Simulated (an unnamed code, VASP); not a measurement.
## One calculation of MnS, two programs

```xyz
2
Lattice="3.5687 0.0000 0.0000 -1.7844 3.0906 0.0000 0.0000 0.0000 3.4829" Properties=species:S:1:pos:R:3 pbc="T T T"
Mn    0.0000    0.0000    0.0000
S     1.7844    1.0302    1.7414
```

Alike in both runs: task single point; functional PBE; k mesh 6 × 6 × 6; occupations gaussian, width 0.05 eV; collinear spin; Hubbard terms Mn d U = 7.0 eV.

|  | VASP | unnamed code |
| --- | --- | --- |
| version | VASP 6.6.1 | unnamed code |
| potentials or method | VASP PAW PBE potentials, release 64 (Mn_pv, S) | scalar-relativistic, plane waves, PAW |
| plane-wave cutoff (eV) | 500 | 420 |
| valence electrons in the cell | 19 | 21 |

The unnamed code gave:

| Item | Value |
| --- | --- |
| gap on the k mesh at the Fermi level (eV) | 0.27 |
| least direct gap on the mesh (eV) | 0.48 |
| pressure (GPa) | 1.6 |
| traceless stress, the component that is largest in VASP (GPa) | -6.85 |
| net moment per atom (μB) | 2.50 |
| size of the moment on the site where the two differ most (μB) | 4.62 |

Q: What did VASP give for the same quantities?

A: gap on the k mesh at the Fermi level (eV): 0.41; least direct gap on the mesh (eV): 0.69; pressure (GPa): 0.5; traceless stress, the component that is largest in VASP (GPa): -6.93; net moment per atom (μB): 2.50; size of the moment on the site where the two differ most (μB): 4.69.

Site moments also hang on the region over which each program counts them. The programs project onto different local orbitals, so the same U acts differently, and such runs can settle in different states. VASP's potentials hold 19 valence electrons a cell and the unnamed code's 21, so a difference there can come from the potentials and not from the codes.

Time and hardware:

- unnamed code: 2.9 s of wall time on 2 threads of an Arm Neoverse V1, started by `dft run input.yaml --threads 2 --pin off --max-ram 3072MiB --backend cpu --events-out ev --progress --plain --runs-dir out`.

Each time is that of a single run on a host shared with other jobs, which can slow it. A time includes anything else that the run computed. The unnamed code was a development build.
